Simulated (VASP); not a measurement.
# Cl (Im-3m) in VASP: relaxation of cell and atoms with PBE

Aim: the relaxation of cell and atoms of Cl with PBE.

Program: VASP 6.6.1. These are calculated values, not measurements. Logs are shortened: lines on timing, memory, paths and dates and some standing lists are left out, and cuts for length are marked.

## 1. The cell of the first run

The structure is cubic, space group Im-3m (No. 229). The conventional cell has a = 3.550 Å, b = 3.550 Å, c = 3.550 Å, α = 90.00°, β = 90.00°, γ = 90.00°. Cl (site symmetry m-3m) has 14 Cl at 3.07 to 3.55 Å within 4.0 Å.

## 2. Relaxation of cell and atoms, PBE

The input, INCAR:

```
  ALGO = Normal
  EDIFF = 1E-7
  EDIFFG = -0.03
  ENCUT = 500
  GGA = PE
  GGA_COMPAT = F
  IBRION = 2
  ISIF = 3
  ISMEAR = -1
  LASPH = T
  LCHARG = F
  LREAL = F
  LWAVE = F
  NELM = 120
  NELMIN = 4
  NSW = 80
  PREC = Accurate
  SIGMA = 0.02
```

The input, KPOINTS:

```
k-points
0
Gamma
  7 7 7
```

The input, POSCAR:

```
Cl
1.0
    1.7750000000      1.7750000000      1.7750000000
   -1.7750000000      1.7750000000      1.7750000000
   -1.7750000000     -1.7750000000      1.7750000000
Cl
1
Direct
    0.0000000000      0.0000000000      0.0000000000
```

Potentials or basis: VASP PAW PBE potentials, release 64 (Cl).

Launch:

```sh
> cat potpaw_PBE.64/Cl/POTCAR > POTCAR
> mpirun -np 1 vasp_std > vasp.out
```

OUTCAR:

```text
EDIFF = 1E-7
   EDIFFG = -0.03
   ENCUT = 500
   GGA = PE
   IBRION = 2
   ISIF = 3
   ISMEAR = -1
   LASPH = T
   LREAL = F
   NELM = 120
   NELMIN = 4
   NSW = 80
   PREC = Accurate

 ion  position               nearest neighbor table
   1  0.000  0.000  0.000-

  LATTYP: Found a body centered cubic cell.
 ALAT       =     3.5500000000

  Lattice vectors:

 A1 = (   1.7750000000,  -1.7750000000,  -1.7750000000)
 A2 = (   1.7750000000,   1.7750000000,   1.7750000000)
 A3 = (  -1.7750000000,  -1.7750000000,   1.7750000000)

Analysis of symmetry for initial positions (statically):
=====================================================================
 Subroutine PRICEL returns:
 Original cell was already a primitive cell.

 Routine SETGRP: Setting up the symmetry group for a
 body centered cubic supercell.

 Subroutine GETGRP returns: Found 48 space group operations
 (whereof 48 operations were pure point group operations)
 out of a pool of 48 trial point group operations.

The static configuration has the point symmetry O_h .

Analysis of symmetry for dynamics (positions and initial velocities):
=====================================================================
 Subroutine PRICEL returns:
 Original cell was already a primitive cell.

 Routine SETGRP: Setting up the symmetry group for a
 body centered cubic supercell.

 Subroutine GETGRP returns: Found 48 space group operations
 (whereof 48 operations were pure point group operations)
 out of a pool of 48 trial point group operations.

The dynamic configuration has the point symmetry O_h .

 Subroutine INISYM returns: Found 48 space group operations
 (whereof 48 operations are pure point group operations),
 and found     1 'primitive' translations

----------------------------------------------------------------------------------------

                                     Primitive cell

  volume of cell :      22.3694

  direct lattice vectors                    reciprocal lattice vectors
     1.775000000  1.775000000  1.775000000     0.281690141  0.000000000  0.281690141
    -1.775000000  1.775000000  1.775000000    -0.281690141  0.281690141  0.000000000
    -1.775000000 -1.775000000  1.775000000     0.000000000 -0.281690141  0.281690141

  length of vectors
     3.074390183  3.074390183  3.074390183     0.398370018  0.398370018  0.398370018

  position of ions in fractional coordinates (direct lattice)
     0.000000000  0.000000000  0.000000000

  ion indices of the primitive-cell ions
   primitive index   ion index
                 1           1

----------------------------------------------------------------------------------------

 KPOINTS: k-points

Automatic generation of k-mesh.
 Grid dimensions read from file:
 generate k-points for:    7    7    7

 Generating k-lattice:

  Cartesian coordinates                     Fractional coordinates (reciprocal lattice)
     0.040241449  0.000000000  0.040241449     0.142857143  0.000000000  0.000000000
    -0.040241449  0.040241449  0.000000000     0.000000000  0.142857143  0.000000000
     0.000000000 -0.040241449  0.040241449     0.000000000  0.000000000  0.142857143

  Length of vectors
     0.056910003  0.056910003  0.056910003

  Shift w.r.t. Gamma in fractional coordinates (k-lattice)
     0.000000000  0.000000000  0.000000000

 Subroutine IBZKPT returns following result:
 ===========================================

 Found     20 irreducible k-points:

 Following reciprocal coordinates:
            Coordinates               Weight
  0.000000  0.000000  0.000000      1.000000
  0.142857  0.000000  0.000000     12.000000
  0.285714  0.000000  0.000000     12.000000
  0.428571  0.000000  0.000000     12.000000
  0.285714  0.142857 -0.000000     24.000000
  0.428571  0.142857  0.000000     48.000000
[... 12 lines left out ...]
 -0.428571  0.428571  0.285714      8.000000
  0.428571  0.428571  0.428571      6.000000
   k-points           NKPTS =     20   k-points in BZ     NKDIM =     20   number of bands    NBANDS=      7
   number of dos      NEDOS =    301   number of ions     NIONS =      1
   total plane-waves  NPLWV =  13824
   dimension x,y,z NGX =    24 NGY =   24 NGZ =   24
   dimension x,y,z NGXF=    48 NGYF=   48 NGZF=   48
   ions per type =               1
   NGX,Y,Z   is equivalent  to a cutoff of  12.98, 12.98, 12.98 a.u.
   NGXF,Y,Z  is equivalent  to a cutoff of  25.96, 25.96, 25.96 a.u.
 SYSTEM =  unknown system
   PREC   = accura    normal or accurate (medium, high low for compatibility)
   ISTART =      0    job   : 0-new  1-cont  2-samecut
   ICHARG =      2    charge: 1-file 2-atom 10-const
   ISPIN  =      1    spin polarized calculation?
   LNONCOLLINEAR =      F non collinear calculations
   LSORBIT =      F    spin-orbit coupling
   LASPH  =      T    aspherical Exc in radial PAW
   ENCUT  =  500.0 eV  36.75 Ry    6.06 a.u.   5.61  5.61  5.61*2*pi/ulx,y,z
   NELM   =    120;   NELMIN=  4; NELMDL= -5     # of ELM steps
   EDIFF  = 0.1E-06   stopping-criterion for ELM
   LREAL  =      F    real-space projection
   EDIFFG = -.3E-01   stopping-criterion for IOM
   NSW    =     80    number of steps for IOM
   IBRION =      2    ionic relax: 0-MD 1-quasi-New 2-CG
   NFREE  =      1    steps in history (QN), initial steepest desc. (CG)
   ISIF   =      3    stress and relaxation
   ISYM   =      2    0-nonsym 1-usesym 2-fastsym
   POTIM  = 0.5000    time-step for ionic-motion
   TEBEG  =    0.0;   TEEND  =   0.0 temperature during run
   PSTRESS=    0.0 pullay stress
   NELECT =       7.0000    total number of electrons
   NUPDOWN=      -1.0000    fix difference up-down
   EMIN   =  10.00;   EMAX   =-10.00  energy-range for DOS
   EFERMI =   0.00;   METHOD = LEGACY
   ISMEAR =    -1;   SIGMA  =   0.02  broadening in eV -4-tet -1-fermi 0-gaus
   EFERMI_NEDOS =   21; number of points for ismear=-14 and -15
   IALGO  =     38    algorithm
   IMIX   =      4    mixing-type and parameters
     AMIX     =   0.40;   BMIX     =  1.00
     AMIX_MAG =   1.60;   BMIX_MAG =  1.00
  volume/ion in A,a.u.               =      22.37       150.96
  Fermi-wavevector in a.u.,A,eV,Ry     =   1.111448  2.100332 16.807504  1.235317
  Thomas-Fermi vector in A             =   2.248011
   LORBIT       =      0    0 simple, 1 ext, 2 COOP (PROOUT), +10 PAW based schemes
   GGA     = PE    functional components
   LHFCALC =     F    Hartree Fock is set to
   AEXX    =    0.0000 exact exchange contribution
   IVDW    =     0    specifies the selected vdW correction
   LEPSILON=     F    determine dielectric tensor
   LRPA    =     F    only Hartree local field effects (RPA)
 conjugate gradient relaxation of ions
 non-spin polarized calculation
  energy-cutoff  :      500.00
  volume of cell :       22.37
 maximum number of plane-waves:       581
   NGX = 11   NGY = 11   NGZ = 11

--------------------------------------- Ionic step        1  -------------------------------------------

 number of electron       7.0000000 magnetization

 Free energy of the ion-electron system (eV)
  ---------------------------------------------------
  ext. energy  EPLUGINS =         0.00000000
  ---------------------------------------------------
  free energy    TOTEN  =        -0.95919002 eV

  energy without entropy =       -0.95674498  energy(sigma->0) =       -0.95796750

------------------------ aborting loop because EDIFF is reached ----------------------------------------

  FORCE on cell =-STRESS in cart. coord.  units (eV):
  Direction    XX          YY          ZZ          XY          YZ          ZX
  --------------------------------------------------------------------------------------
  -------------------------------------------------------------------------------------
  Total       -0.2000384     -0.2000384     -0.2000384     -0.0000000      0.0000000      0.0000000
  in kB      -14.3274487    -14.3274487    -14.3274487     -0.0000000      0.0000000      0.0000000
  external PRESSURE =     -14.3274487 kB  Pullay stress =       0.0000000 kB

 VOLUME and BASIS-vectors are now :
 -----------------------------------------------------------------------------
  energy-cutoff  :      500.00
  volume of cell :       22.37
      direct lattice vectors                 reciprocal lattice vectors
     1.775000000  1.775000000  1.775000000     0.281690141  0.000000000  0.281690141
    -1.775000000  1.775000000  1.775000000    -0.281690141  0.281690141  0.000000000
    -1.775000000 -1.775000000  1.775000000     0.000000000 -0.281690141  0.281690141

 POSITION                                       TOTAL-FORCE (eV/Angst)
 -----------------------------------------------------------------------------------
      0.00000      0.00000      0.00000         0.000000     -0.000000      0.000000
 -----------------------------------------------------------------------------------
    total drift:                               -0.000000      0.000000      0.000000

  FREE ENERGIE OF THE ION-ELECTRON SYSTEM (eV)
  ---------------------------------------------------
  free  energy   TOTEN  =        -0.9591900152 eV

  energy  without entropy=       -0.9567449774  energy(sigma->0) =       -0.95796750
[... 15 lines left out ...]
 VOLUME and BASIS-vectors are now :
 -----------------------------------------------------------------------------
  energy-cutoff  :      500.00
  volume of cell :       21.73
      direct lattice vectors                 reciprocal lattice vectors
     1.757870571  1.757870571  1.757870571     0.284435048  0.000000000  0.284435048
    -1.757870571  1.757870571  1.757870571    -0.284435048  0.284435048  0.000000000
    -1.757870571 -1.757870571  1.757870571     0.000000000 -0.284435048  0.284435048

 POSITION                                       TOTAL-FORCE (eV/Angst)
 -----------------------------------------------------------------------------------
     -1.75787      1.75787      1.75787         0.000000      0.000000      0.000000
 -----------------------------------------------------------------------------------
    total drift:                               -0.000000      0.000000      0.000000

  FREE ENERGIE OF THE ION-ELECTRON SYSTEM (eV)
  ---------------------------------------------------
  free  energy   TOTEN  =        -0.9633829769 eV

  energy  without entropy=       -0.9610329637  energy(sigma->0) =       -0.96220797

--------------------------------------- Ionic step        3  -------------------------------------------

 number of electron       6.9999998 magnetization

 Free energy of the ion-electron system (eV)
  ---------------------------------------------------
  ext. energy  EPLUGINS =         0.00000000
  ---------------------------------------------------
  free energy    TOTEN  =        -0.96425419 eV

  energy without entropy =       -0.96195944  energy(sigma->0) =       -0.96310682

 E-fermi :   1.7203     XC(G=0):  -9.5284

 val. band max:        1.6230465621   @ k =   0.2857   0.1429  -0.0000
 cond. band min:       1.7227604549   @ k =  -0.4286   0.2857   0.0000
 fundamental gap:      0.0997138928
 Fermi energy:         1.7203492534

 k-point     1 :       0.0000    0.0000    0.0000
  band No.  band energies     occupation
      1     -13.6086      2.00000
      2       2.4338      0.00000
      3       2.4338      0.00000
      4       2.4338      0.00000
      5      11.5351      0.00000
      6      15.9053      0.00000
      7      15.9053      0.00000

 k-point     2 :       0.1429    0.0000    0.0000
  band No.  band energies     occupation
      1     -13.3492      2.00000
      2       1.2866      2.00000
      3       2.1221      0.00000
      4       2.3935      0.00000
      5      12.4845      0.00000
      6      15.0884      0.00000
      7      15.4775      0.00000

 k-point     3 :       0.2857    0.0000    0.0000
  band No.  band energies     occupation
      1     -12.6832      2.00000
      2      -0.8569      2.00000
      3       1.5110      1.99994
      4       2.2991      0.00000
      5      12.0969      0.00000
      6      13.8057      0.00000
      7      16.4719      0.00000
[... 181 lines left out ...]
 VOLUME and BASIS-vectors are now :
 -----------------------------------------------------------------------------
  energy-cutoff  :      500.00
  volume of cell :       21.32
      direct lattice vectors                 reciprocal lattice vectors
     1.746761498  1.746761498  1.746761498     0.286244001  0.000000000  0.286244001
    -1.746761498  1.746761498  1.746761498    -0.286244001  0.286244001  0.000000000
    -1.746761498 -1.746761498  1.746761498     0.000000000 -0.286244001  0.286244001

 POSITION                                       TOTAL-FORCE (eV/Angst)
 -----------------------------------------------------------------------------------
     -0.00000     -0.00000      0.00000         0.000000      0.000000      0.000000
 -----------------------------------------------------------------------------------
    total drift:                               -0.000000     -0.000000      0.000000

  FREE ENERGIE OF THE ION-ELECTRON SYSTEM (eV)
  ---------------------------------------------------
  free  energy   TOTEN  =        -0.9642541890 eV

  energy  without entropy=       -0.9619594437  energy(sigma->0) =       -0.96310682

 reached required accuracy - stopping structural energy minimisation
```

Run time: 5.9 s. Hardware: 1 thread of Intel Xeon 8481C, shared host; peak memory 0.13 GiB.

Results:

```
Free energy                           : -0.9643 eV
Relaxed volume                        : 21.32 Å³/atom
Relaxed cell                          : a = 3.025 Å, b = 3.025 Å, c = 3.025 Å, α = 70.53°, β = 109.47°, γ = 70.53°
Space group after relaxing (to 0.1 Å) : Im-3m (No. 229)
Energy gained by relaxing             : 5.1 meV/atom
Ionic steps                           : 3
Pressure after relaxing               : 0.0 GPa
Band gap on the k mesh                : zero (an odd number of electrons rules out a gap without spin polarisation)
```

The path:
| step | energy change (eV) | largest force (eV/Å) | pressure (GPa) | volume (Å³) |
| --- | --- | --- | --- | --- |
| 1 | 0.0000 | 0.0000 | -1.43 | 22.37 |
| 2 | -0.0042 | 0.0000 | -0.63 | 21.73 |
| 3 | -0.0051 | 0.0000 | -0.03 | 21.32 |

Final structure:
```yaml
crystal:
  lattice:
    - [1.74676, 1.74676, 1.74676]
    - [-1.74676, 1.74676, 1.74676]
    - [-1.74676, -1.74676, 1.74676]
  atoms:
    - { symbol: Cl, position: [0.00000, 0.00000, 0.00000] }
```

Levels at points of the mesh, in eV from the Fermi level:
```csv
k point,band 1,band 2,band 3,band 4,band 5,band 6,band 7
"(0.00, 0.00, 0.00)",-15.33,0.71,0.71,0.71,9.81,14.18,14.18
```

Caveat: an odd number of electrons without spin polarisation forces a metal; a magnetic or distorted state may lie lower.

The gap in the log of VASP goes by the Fermi energy; the results here count the filled bands.